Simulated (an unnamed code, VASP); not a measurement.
**Two plane-wave programs on BaTiO3**

```
Ba Ti O
1.0
     3.95549    0.00000    0.00000
     0.00000    3.95549    0.00000
     0.00000    0.00000    4.04404
Ba Ti O
1 1 3
Direct
  0.50000 0.50000 0.58252
  0.00000 0.00000 0.09773
  0.00000 0.50000 0.06348
  0.50000 0.00000 0.06348
  0.00000 0.00000 0.55279
```

Alike in both runs: functional PBEsol; k mesh 8 × 8 × 8; occupations gaussian, width 0.02 eV; no spin polarisation.

The unnamed code relaxed the structure, and its values are those at the end. VASP's run is a single point on that final structure, the one shown.

|  | VASP | unnamed code |
| --- | --- | --- |
| version | VASP 6.6.1 | unnamed code |
| potentials or method | VASP PAW PBE potentials, release 64 (Ba_sv, Ti_sv, O_h) | scalar-relativistic, plane waves, PAW |
| plane-wave cutoff (eV) | 1340 | 420 |
| valence electrons in the cell | 40 | 40 |

VASP gave:

- gap on the k mesh at the Fermi level (eV): 1.79
- least direct gap on the mesh (eV): 2.19
- pressure (GPa): 1.8
- rms of the force components (eV/Å): 0.015

Problem. Estimate the unnamed code's values.

Solution. gap on the k mesh at the Fermi level (eV): 1.85; least direct gap on the mesh (eV): 2.22; pressure (GPa): 0.0; rms of the force components (eV/Å): 0.000.

VASP's potentials were made for PBE, not for PBEsol.

Spin-orbit coupling is off throughout.

Time and hardware:

- unnamed code: 153 s of wall time on 1 thread of an Arm Neoverse V2, started by `dft run input.yaml --threads 1 --pin off --max-ram 2560MiB --backend cpu --events-out ev --progress --plain --runs-dir out`.

Each time is that of a single run on a shared host, so it is rough. The unnamed code's time covers its whole relaxation, of 12 steps. The unnamed code was a development build.
